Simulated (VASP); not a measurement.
# ZnO in VASP: notebook

Runs on ZnO. Level: LDA. Tasks: single point.

Everything below comes from runs of VASP 6.6.1. Logs are shortened: lines on timing, memory, paths and dates and some standing lists are left out, and cuts for length are marked.

## 1. The cell of the first run

The cell holds a slab with vacuum, 2 atoms: a = 3.078 Å, b = 3.078 Å, c = 28.000 Å, α = 90.00°, β = 90.00°, γ = 120.00°.

## 2. Single point, LDA

Input file INCAR:

```
PREC = Accurate
ENCUT = 520
EDIFF = 1E-6
ISMEAR = 0
SIGMA = 0.02
LREAL = F
LASPH = T
NELM = 120
ALGO = Normal
ISIF = 2
LWAVE = F
LCHARG = F
LDIPOL = T
IDIPOL = 3
DIPOL = 0.5 0.5 0.500
NBANDS = 16
GGA_COMPAT = F
NELMDL = -8
```

Input file KPOINTS:

```
Automatic mesh
0
Gamma
  12 12 1
```

Input file POSCAR:

```
ZnO
1.0
    3.0780000000      0.0000000000      0.0000000000
   -1.5390000000      2.6656261928      0.0000000000
    0.0000000000      0.0000000000     28.0000000000
Zn O
1 1
Direct
    0.3333333333      0.6666666667      0.5076607143
    0.6666666667      0.3333333333      0.4923392857
```

Potentials or basis: VASP PAW LDA potentials, release 64 (Zn, O).

Run with:

```sh
> cat potpaw_LDA.64/Zn/POTCAR potpaw_LDA.64/O/POTCAR > POTCAR
> mpirun -np 1 vasp_std > vasp.out
```

OUTCAR:

```text
PREC = Accurate
   ENCUT = 520
   EDIFF = 1E-6
   ISMEAR = 0
   LREAL = F
   LASPH = T
   NELM = 120
   ISIF = 2
   NELMDL = -8

 ion  position               nearest neighbor table
   1  0.333  0.667  0.508-   2 1.83   2 1.83   2 1.83
   2  0.667  0.333  0.492-   1 1.83   1 1.83   1 1.83

  LATTYP: Found a hexagonal cell.
 ALAT       =     3.0780000000
 C/A-ratio  =     9.0968161144

  Lattice vectors:

 A1 = (   3.0780000000,   0.0000000000,   0.0000000000)
 A2 = (  -1.5390000000,   2.6656261928,   0.0000000000)
 A3 = (   0.0000000000,   0.0000000000,  28.0000000000)

Analysis of symmetry for initial positions (statically):
=====================================================================
 Subroutine PRICEL returns:
 Original cell was already a primitive cell.

 Routine SETGRP: Setting up the symmetry group for a
 hexagonal supercell.

 Subroutine GETGRP returns: Found  6 space group operations
 (whereof  6 operations were pure point group operations)
 out of a pool of 24 trial point group operations.

The static configuration has the point symmetry C_3v.

Analysis of symmetry for dynamics (positions and initial velocities):
=====================================================================
 Subroutine PRICEL returns:
 Original cell was already a primitive cell.

 Routine SETGRP: Setting up the symmetry group for a
 hexagonal supercell.

 Subroutine GETGRP returns: Found  6 space group operations
 (whereof  6 operations were pure point group operations)
 out of a pool of 24 trial point group operations.

The dynamic configuration has the point symmetry C_3v.

 Subroutine INISYM returns: Found  6 space group operations
 (whereof  6 operations are pure point group operations),
 and found     1 'primitive' translations

----------------------------------------------------------------------------------------

                                     Primitive cell

  volume of cell :     229.7343

  direct lattice vectors                    reciprocal lattice vectors
     3.078000000  0.000000000  0.000000000     0.324886290  0.187573187  0.000000000
    -1.539000000  2.665626193  0.000000000     0.000000000  0.375146374  0.000000000
     0.000000000  0.000000000 28.000000000     0.000000000  0.000000000  0.035714286

  length of vectors
     3.078000000  3.078000000 28.000000000     0.375146374  0.375146374  0.035714286

  position of ions in fractional coordinates (direct lattice)
     0.333333333  0.666666667  0.507660714
     0.666666667  0.333333333  0.492339286

  ion indices of the primitive-cell ions
   primitive index   ion index
                 1           1
                 2           2

----------------------------------------------------------------------------------------

 KPOINTS: Automatic mesh

Automatic generation of k-mesh.
 Grid dimensions read from file:
 generate k-points for:   12   12    1

 Generating k-lattice:

  Cartesian coordinates                     Fractional coordinates (reciprocal lattice)
     0.027073857  0.015631099  0.000000000     0.083333333 -0.000000000  0.000000000
     0.000000000  0.031262198  0.000000000     0.000000000  0.083333333  0.000000000
     0.000000000  0.000000000  0.035714286     0.000000000  0.000000000  1.000000000

  Length of vectors
     0.031262198  0.031262198  0.035714286

  Shift w.r.t. Gamma in fractional coordinates (k-lattice)
     0.000000000  0.000000000  0.000000000

 Subroutine IBZKPT returns following result:
 ===========================================

 Found     19 irreducible k-points:

 Following reciprocal coordinates:
            Coordinates               Weight
  0.000000  0.000000  0.000000      1.000000
  0.083333  0.000000  0.000000      6.000000
  0.166667  0.000000  0.000000      6.000000
  0.250000  0.000000  0.000000      6.000000
  0.333333  0.000000  0.000000      6.000000
  0.416667 -0.000000  0.000000      6.000000
[... 11 lines left out ...]
  0.333333  0.250000  0.000000     12.000000
  0.333333  0.333333  0.000000      2.000000
   k-points           NKPTS =     19   k-points in BZ     NKDIM =     19   number of bands    NBANDS=     16
   number of dos      NEDOS =    301   number of ions     NIONS =      2
   total plane-waves  NPLWV = 120960
   dimension x,y,z NGX =    24 NGY =   24 NGZ =  210
   dimension x,y,z NGXF=    48 NGYF=   48 NGZF=  420
   ions per type =               1   1
   NGX,Y,Z   is equivalent  to a cutoff of  12.96, 12.96, 12.47 a.u.
   NGXF,Y,Z  is equivalent  to a cutoff of  25.93, 25.93, 24.94 a.u.
 SYSTEM =  unknown system
   PREC   = accura    normal or accurate (medium, high low for compatibility)
   ISTART =      0    job   : 0-new  1-cont  2-samecut
   ICHARG =      2    charge: 1-file 2-atom 10-const
   ISPIN  =      1    spin polarized calculation?
   LNONCOLLINEAR =      F non collinear calculations
   LSORBIT =      F    spin-orbit coupling
   LASPH  =      T    aspherical Exc in radial PAW
   ENCUT  =  520.0 eV  38.22 Ry    6.18 a.u.   5.72  5.72 52.06*2*pi/ulx,y,z
   NELM   =    120;   NELMIN=  2; NELMDL= -8     # of ELM steps
   EDIFF  = 0.1E-05   stopping-criterion for ELM
   LREAL  =      F    real-space projection
   EDIFFG = 0.1E-04   stopping-criterion for IOM
   NSW    =      0    number of steps for IOM
   IBRION =     -1    ionic relax: 0-MD 1-quasi-New 2-CG
   NFREE  =      0    steps in history (QN), initial steepest desc. (CG)
   ISIF   =      2    stress and relaxation
   ISYM   =      2    0-nonsym 1-usesym 2-fastsym
   POTIM  = 0.5000    time-step for ionic-motion
   TEBEG  =    0.0;   TEEND  =   0.0 temperature during run
   PSTRESS=    0.0 pullay stress
   NELECT =      18.0000    total number of electrons
   NUPDOWN=      -1.0000    fix difference up-down
   EMIN   =  10.00;   EMAX   =-10.00  energy-range for DOS
   EFERMI =   0.00;   METHOD = LEGACY
   ISMEAR =     0;   SIGMA  =   0.02  broadening in eV -4-tet -1-fermi 0-gaus
   EFERMI_NEDOS =   21; number of points for ismear=-14 and -15
   IALGO  =     38    algorithm
   IMIX   =      4    mixing-type and parameters
     AMIX     =   0.40;   BMIX     =  1.00
     AMIX_MAG =   1.60;   BMIX_MAG =  1.00
  volume/ion in A,a.u.               =     114.87       775.16
  Fermi-wavevector in a.u.,A,eV,Ry     =   0.700525  1.323800  6.676861  0.490735
  Thomas-Fermi vector in A             =   1.784702
   LORBIT       =      0    0 simple, 1 ext, 2 COOP (PROOUT), +10 PAW based schemes
   GGA     = CA    functional components
   LHFCALC =     F    Hartree Fock is set to
   AEXX    =    0.0000 exact exchange contribution
   IVDW    =     0    specifies the selected vdW correction
   LEPSILON=     F    determine dielectric tensor
   LRPA    =     F    only Hartree local field effects (RPA)
 non-spin polarized calculation
 Gauss-broadening in eV      SIGMA  =   0.02
  energy-cutoff  :      520.00
  volume of cell :      229.73
 maximum number of plane-waves:      6240
 NGX is ok and might be reduce to    24
   NGX = 11   NGY = 11   NGZ =105

 number of electron      18.0000012 magnetization

 dipolmoment           0.000000      0.000000     -0.120880 electrons x Angstroem

 Free energy of the ion-electron system (eV)
  ---------------------------------------------------
  ext. energy  EPLUGINS =         0.00000000
  ---------------------------------------------------
  free energy    TOTEN  =        -9.48518392 eV

  energy without entropy =       -9.48518392  energy(sigma->0) =       -9.48518392

 E-fermi :  -4.4861     XC(G=0):  -1.6360

 val. band max:       -4.6383389807   @ k =   0.0000   0.0000   0.0000
 cond. band min:      -3.4385141006   @ k =   0.0000   0.0000   0.0000
 fundamental gap:      1.1998248801
 Fermi energy:        -4.4860601166

 k-point     1 :       0.0000    0.0000    0.0000
  band No.  band energies     occupation
      1     -22.7957      2.00000
      2     -11.5251      2.00000
      3     -11.5251      2.00000
      4     -10.3209      2.00000
      5      -9.8502      2.00000
      6      -9.8502      2.00000
[... 8 lines left out ...]
     15       1.9688      0.00000
     16       2.1407      0.00000

 k-point     2 :       0.0833    0.0000    0.0000
  band No.  band energies     occupation
      1     -22.7521      2.00000
      2     -11.5518      2.00000
      3     -11.4778      2.00000
      4     -10.3211      2.00000
      5      -9.8751      2.00000
      6      -9.8521      2.00000
[... 8 lines left out ...]
     15       2.1164      0.00000
     16       2.2825      0.00000

 k-point     3 :       0.1667    0.0000    0.0000
  band No.  band energies     occupation
      1     -22.6311      2.00000
      2     -11.6049      2.00000
      3     -11.3436      2.00000
      4     -10.3364      2.00000
      5      -9.9073      2.00000
      6      -9.8546      2.00000
[... 8 lines left out ...]
     15       2.5514      0.00000
     16       2.7124      0.00000

 k-point     4 :       0.2500    0.0000    0.0000
  band No.  band energies     occupation
      1     -22.4619      2.00000
      2     -11.6283      2.00000
      3     -11.1482      2.00000
      4     -10.3700      2.00000
      5      -9.8971      2.00000
      6      -9.8480      2.00000
[... 8 lines left out ...]
     15       3.2571      0.00000
     16       3.4326      0.00000
[... 229 lines left out ...]
 k-point    17 :       0.2500    0.2500    0.0000
  band No.  band energies     occupation
      1     -22.1151      2.00000
      2     -11.1724      2.00000
      3     -10.8732      2.00000
      4     -10.3860      2.00000
      5      -9.8521      2.00000
      6      -9.6081      2.00000
[... 8 lines left out ...]
     15       4.6839      0.00000
     16       5.5744      0.00000

 k-point    18 :       0.3333    0.2500    0.0000
  band No.  band energies     occupation
      1     -22.0511      2.00000
      2     -10.9655      2.00000
      3     -10.7692      2.00000
      4     -10.3912      2.00000
      5      -9.8769      2.00000
      6      -9.3563      2.00000
[... 8 lines left out ...]
     15       5.4615      0.00000
     16       6.2169      0.00000

 k-point    19 :       0.3333    0.3333    0.0000
  band No.  band energies     occupation
      1     -22.0284      2.00000
      2     -10.8168      2.00000
      3     -10.7071      2.00000
      4     -10.4476      2.00000
      5      -9.9123      2.00000
      6      -9.0826      2.00000
[... 8 lines left out ...]
     15       6.3266      0.00000
     16       6.4939      0.00000

------------------------ aborting loop because EDIFF is reached ----------------------------------------

 vacuum level on the upper side and lower side of the slab       (xc-potential included)        -1.315         1.300

  FORCE on cell =-STRESS in cart. coord.  units (eV):
  Direction    XX          YY          ZZ          XY          YZ          ZX
  --------------------------------------------------------------------------------------
  -------------------------------------------------------------------------------------
  Total        2.4206599      2.4206599     -0.4917356     -0.0000000     -0.0000000      0.0000000
  in kB       16.8817887     16.8817887     -3.4293857     -0.0000000     -0.0000000      0.0000000
  external PRESSURE =      10.1113973 kB  Pullay stress =       0.0000000 kB

 VOLUME and BASIS-vectors are now :
 -----------------------------------------------------------------------------
  energy-cutoff  :      520.00
  volume of cell :      229.73
      direct lattice vectors                 reciprocal lattice vectors
     3.078000000  0.000000000  0.000000000     0.324886290  0.187573187  0.000000000
    -1.539000000  2.665626193  0.000000000     0.000000000  0.375146374  0.000000000
     0.000000000  0.000000000 28.000000000     0.000000000  0.000000000  0.035714286

 POSITION                                       TOTAL-FORCE (eV/Angst)
 -----------------------------------------------------------------------------------
     -0.00000      1.77708     14.21450         0.000000      0.000000     -1.106775
      1.53900      0.88854     13.78550        -0.000000     -0.000000      1.106775
 -----------------------------------------------------------------------------------
    total drift:                               -0.000000      0.000001     -0.004363

  FREE ENERGIE OF THE ION-ELECTRON SYSTEM (eV)
  ---------------------------------------------------
  free  energy   TOTEN  =        -9.4851839231 eV

  energy  without entropy=       -9.4851839231  energy(sigma->0) =       -9.48518392

 vacuum level on the upper side and lower side of the slab        -0.665         2.001
```

It took 2.2 min on 1 thread of Intel Xeon (Emerald Rapids), shared host; peak memory 0.29 GiB.

Results:

```yaml
Free_energy: -9.4852 eV
Largest_force: 1.107 eV/Å
Band_gap_on_the_k_mesh: 1.20 eV
```

Forces on the atoms (eV/Å):
```
Zn   0.000  0.000 -1.107
O    0.000  0.000  1.107
```

## 3. Single point, LDA

This run uses another cell than the first one.

Input file INCAR:

```
ALGO = Normal
DIPOL = 0.5 0.5 0.500
EDIFF = 1E-6
ENCUT = 520
GGA = CA
GGA_COMPAT = False
IDIPOL = 3
ISIF = 2
ISMEAR = 0
LASPH = True
LCHARG = False
LDIPOL = True
LREAL = False
LWAVE = False
NBANDS = 16
NELM = 120
NELMDL = -8
PREC = Accurate
SIGMA = 0.02
```

Input file KPOINTS:

```
k-points
0
Gamma
  12 12 1
```

Input file POSCAR:

```
ZnO
1.0
    3.1190000000      0.0000000000      0.0000000000
   -1.5595000000      2.7011332344      0.0000000000
    0.0000000000      0.0000000000     28.0000000000
Zn O
1 1
Direct
    0.3333333333      0.6666666667      0.5101964286
    0.6666666667      0.3333333333      0.4898035714
```

Potentials or basis: VASP PAW LDA potentials, release 64 (Zn, O).

Run with:

```sh
> cat potpaw_LDA.64/Zn/POTCAR potpaw_LDA.64/O/POTCAR > POTCAR
> mpirun -np 1 vasp_std > vasp.out
```

Run time: 1.9 min. Hardware: 1 thread of Intel Xeon 8481C, shared host; peak memory 0.29 GiB.

It converged, with:

| Item | Value |
| --- | --- |
| Free energy | -9.2992 eV |
| Largest force | 2.009 eV/Å |
| Band gap on the k mesh | 1.07 eV |

Forces on the atoms (eV/Å):
```
Zn   0.000  0.000 -2.009
O    0.000  0.000  2.009
```

Levels at points of the mesh, in eV from the valence-band top:
```tsv
k point	band 5	band 6	band 7	band 8	band 9	band 10	band 11	band 12	band 13	band 14
(0.00, 0.00, 0.00)	-5.09	-5.09	-3.18	0.00	0.00	1.07	3.87	4.34	5.16	6.07
(0.50, 0.00, 0.00)	-4.93	-4.91	-4.32	-1.50	-1.41	3.93	5.80	8.81	9.07	9.39
```

## 4. Single point, LDA

This run uses another cell than the first one.

Input file INCAR:

```
SYSTEM = ZnO
PREC     = Accurate       ! precision mode
ENCUT    = 520            ! plane-wave cutoff, eV
EDIFF    = 1E-6           ! SCF threshold, eV
ISMEAR   = 0              ! smearing method
SIGMA    = 0.02           ! smearing width, eV
LREAL    = .False.        ! projectors in reciprocal space
LASPH    = .True.         ! aspherical terms in the spheres
NELM     = 120            ! most SCF steps
ALGO     = Normal         ! electronic algorithm
ISIF     = 2              ! what is computed and relaxed
LWAVE    = .False.        ! write WAVECAR
LCHARG   = .False.        ! write CHGCAR
LDIPOL   = .True.       
IDIPOL   = 3            
DIPOL    = 0.5 0.5 0.500
NBANDS   = 16             ! bands
GGA_COMPAT= .False.      
NELMDL   = -8
```

Input file KPOINTS:

```
Automatic mesh
0
Gamma
  12 12 1
  0 0 0
```

Input file POSCAR:

```
ZnO
1.0
    3.0370000000      0.0000000000      0.0000000000
   -1.5185000000      2.6301191513      0.0000000000
    0.0000000000      0.0000000000     28.0000000000
Zn O
1 1
Direct
    0.3333333333      0.6666666667      0.5178571429
    0.6666666667      0.3333333333      0.4821428571
```

Potentials or basis: VASP PAW LDA potentials, release 64 (Zn, O).

Run with:

```sh
> cat potpaw_LDA.64/Zn/POTCAR potpaw_LDA.64/O/POTCAR > POTCAR
> mpirun -np 1 vasp_std > vasp.out
```

OUTCAR:

```text
SYSTEM = ZnO
   PREC = Accurate
   ENCUT = 520
   EDIFF = 1E-6
   ISMEAR = 0
   LREAL = .False.
   LASPH = .True.
   NELM = 120
   ISIF = 2
   NELMDL = -8

 ion  position               nearest neighbor table
   1  0.333  0.667  0.518-   2 2.02   2 2.02   2 2.02
   2  0.667  0.333  0.482-   1 2.02   1 2.02   1 2.02

  LATTYP: Found a hexagonal cell.
 ALAT       =     3.0370000000
 C/A-ratio  =     9.2196246296

  Lattice vectors:

 A1 = (   3.0370000000,   0.0000000000,   0.0000000000)
[... 545 lines left out ...]

  FORCE on cell =-STRESS in cart. coord.  units (eV):
  Direction    XX          YY          ZZ          XY          YZ          ZX
  --------------------------------------------------------------------------------------
  -------------------------------------------------------------------------------------
  Total       -1.0995992     -1.0995992     -4.0699858      0.0000000      0.0000000     -0.0000000
  in kB       -7.8771071     -7.8771071    -29.1558179      0.0000000      0.0000000     -0.0000000
  external PRESSURE =     -14.9700107 kB  Pullay stress =       0.0000000 kB

 VOLUME and BASIS-vectors are now :
 -----------------------------------------------------------------------------
  energy-cutoff  :      520.00
  volume of cell :      223.65
      direct lattice vectors                 reciprocal lattice vectors
     3.037000000  0.000000000  0.000000000     0.329272308  0.190105456  0.000000000
    -1.518500000  2.630119151  0.000000000     0.000000000  0.380210912  0.000000000
     0.000000000  0.000000000 28.000000000     0.000000000  0.000000000  0.035714286

 POSITION                                       TOTAL-FORCE (eV/Angst)
 -----------------------------------------------------------------------------------
     -0.00000      1.75341     14.50000        -0.000000     -0.000000     -4.068451
      1.51850      0.87671     13.50000         0.000000      0.000000      4.068451
 -----------------------------------------------------------------------------------
    total drift:                                0.000000      0.000000      0.000057

  FREE ENERGIE OF THE ION-ELECTRON SYSTEM (eV)
  ---------------------------------------------------
  free  energy   TOTEN  =        -8.0115525907 eV

  energy  without entropy=       -8.0113210046  energy(sigma->0) =       -8.01143680

 vacuum level on the upper side and lower side of the slab        -1.805         3.246
```

It used 110 s of CPU time on 1 thread of Intel(R) Xeon(R) Processor (Emerald Rapids) (shared host).

What came out:

| Quantity | Value |
| --- | --- |
| Free energy | -8.0116 eV |
| Largest force | 4.068 eV/Å |
| Band gap on the k mesh | zero (filled and empty bands touch) |

Forces on the atoms (eV/Å):
```
Zn   0.000  0.000 -4.068
O    0.000  0.000  4.068
```

## 5. Overview

| cell | gap on the mesh (eV) | largest force (eV/Å) |
| --- | --- | --- |
| a = 3.078, b = 3.078, c = 28.000 Å, angles 90.0, 90.0, 120.0°, 2 atoms, atomic positions A | 1.20 | 1.11 |
| a = 3.119, b = 3.119, c = 28.000 Å, angles 90.0, 90.0, 120.0°, 2 atoms, atomic positions B | 1.07 | 2.01 |
| a = 3.037, b = 3.037, c = 28.000 Å, angles 90.0, 90.0, 120.0°, 2 atoms, atomic positions C | none | 4.07 |

Alike in all rows: task single point; level LDA; potentials or basis VASP PAW LDA potentials, release 64 (Zn, O); no spin polarisation; k mesh 12 × 12 × 1; cutoff (eV) 520; smearing gaussian 0.02 eV.

Absolute energies hang on the potentials; compare differences alone.

The gap in the log of VASP goes by the Fermi energy; the results here count the filled bands.